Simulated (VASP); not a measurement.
Write the native input for VASP 6.6.1 that does the following.

```
Task                   : single point
Functional             : LDA
Potentials or basis    : VASP PAW LDA potentials, release 64 (Be, H)
Cutoff                 : 600 eV
k mesh                 : 8 × 8 × 8
Occupations            : gaussian, width 0.05 eV
Spin                   : no spin polarisation
Dipole correction      : no
Further INCAR settings : ALGO = Normal; EDIFF = 1e-06; NBANDS = 9
```

The structure of BeH2 lies in POSCAR:

```
BeH2
1.0
    0.0000000000      2.0318255637      2.0318255637
    2.0318255637      0.0000000000      2.0318255637
    2.0318255637      2.0318255637      0.0000000000
Be H
1 2
Direct
    0.0000000000      0.0000000000      0.0000000000
    0.2500000000      0.2500000000      0.2500000000
    0.7500000000      0.7500000000      0.7500000000
```

One way to write it, as run:

INCAR

```
SYSTEM = BeH2
PREC     = Accurate       ! precision mode
ENCUT    = 600            ! plane-wave cutoff, eV
EDIFF    = 1E-6           ! SCF threshold, eV
ISMEAR   = 0              ! smearing method
SIGMA    = 0.05           ! smearing width, eV
LREAL    = .False.        ! projectors in reciprocal space
LASPH    = .True.         ! aspherical terms in the spheres
NELM     = 120            ! most SCF steps
ALGO     = Normal         ! electronic algorithm
ISIF     = 2              ! what is computed and relaxed
LWAVE    = .False.        ! write WAVECAR
LCHARG   = .False.        ! write CHGCAR
GGA      = CA             ! functional
NBANDS   = 9              ! bands
GGA_COMPAT= .False.
```

KPOINTS

```
regular mesh
0
Gamma
  8 8 8
  0 0 0
```

Potentials or basis: VASP PAW LDA potentials, release 64 (Be, H).

Run with:

```sh
$ cat potpaw_LDA.64/Be/POTCAR potpaw_LDA.64/H/POTCAR > POTCAR
$ mpirun -np 1 vasp_std > vasp.out
```

It gave:

* Pressure: -9.9 GPa
* Band gap on the k mesh: zero (bands 2 and 3 overlap by 4.72 eV)

Caveat: the cell stands under tension.

It took 3.2 s on 1 thread of Intel(R) Xeon(R) Processor (Emerald Rapids) (shared host), peak memory 0.12 GiB.
